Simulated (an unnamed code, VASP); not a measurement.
One calculation of Ti2C, two programs

```
Ti C
1.0
     0.00000    4.13036    4.13036
     4.13036    0.00000    4.13036
     4.13036    4.13036    0.00000
Ti C
8 4
Direct
  0.86783 0.37739 0.37739
  0.37739 0.37739 0.37739
  0.37739 0.37739 0.86783
  0.87261 0.38217 0.87261
  0.87261 0.87261 0.87261
  0.38217 0.87261 0.87261
  0.87261 0.87261 0.38217
  0.37739 0.86783 0.37739
  0.62500 0.62500 0.62500
  0.12500 0.62500 0.62500
  0.62500 0.62500 0.12500
  0.62500 0.12500 0.62500
```

Alike in both runs: functional r2SCAN; k mesh 8 × 8 × 8; occupations gaussian, width 0.1 eV; no spin polarisation.

The unnamed code relaxed the structure, and its values are those at the end. VASP's run is a single point on that final structure, the one shown.

|  | VASP | unnamed code |
| --- | --- | --- |
| version | VASP 6.6.1 | unnamed code |
| potentials or method | VASP PAW PBE potentials, release 64 (Ti_sv, C) | scalar-relativistic, plane waves, PAW |
| plane-wave cutoff (eV) | 520 | 500 |
| valence electrons in the cell | 112 | 112 |

```tsv
	VASP	unnamed code	unnamed code less VASP
gap on the k mesh at the Fermi level (eV)	none	none	-
pressure (GPa)	25.4	24.6	-0.85
rms of the force components (eV/Å)	0.046	0.002	-0.0442
```

VASP's potentials were made for PBE, not for r2SCAN. A gap of «none» marks a metal or a gap that the smearing closes. The unnamed code's warnings: stress scf threshold loose.

Cost of the runs:

|  | unnamed code | VASP |
| --- | --- | --- |
| wall time | 46 s | not given |
| run on | 2 threads | 1 core |
| processor | virtual AMD Turin (Zen 5) | Intel Xeon 8259CL |
| launch command | `dft run input.yaml --threads 2 --pin off --max-ram 5120MiB --backend cpu --events-out ev --progress --plain --runs-dir out` | `mpirun -np 1 vasp_std > vasp.out` |

Each run was timed once on a host shared with other jobs, which can slow it. The unnamed code's time covers its whole relaxation, of 3 steps. The unnamed code was a development build.
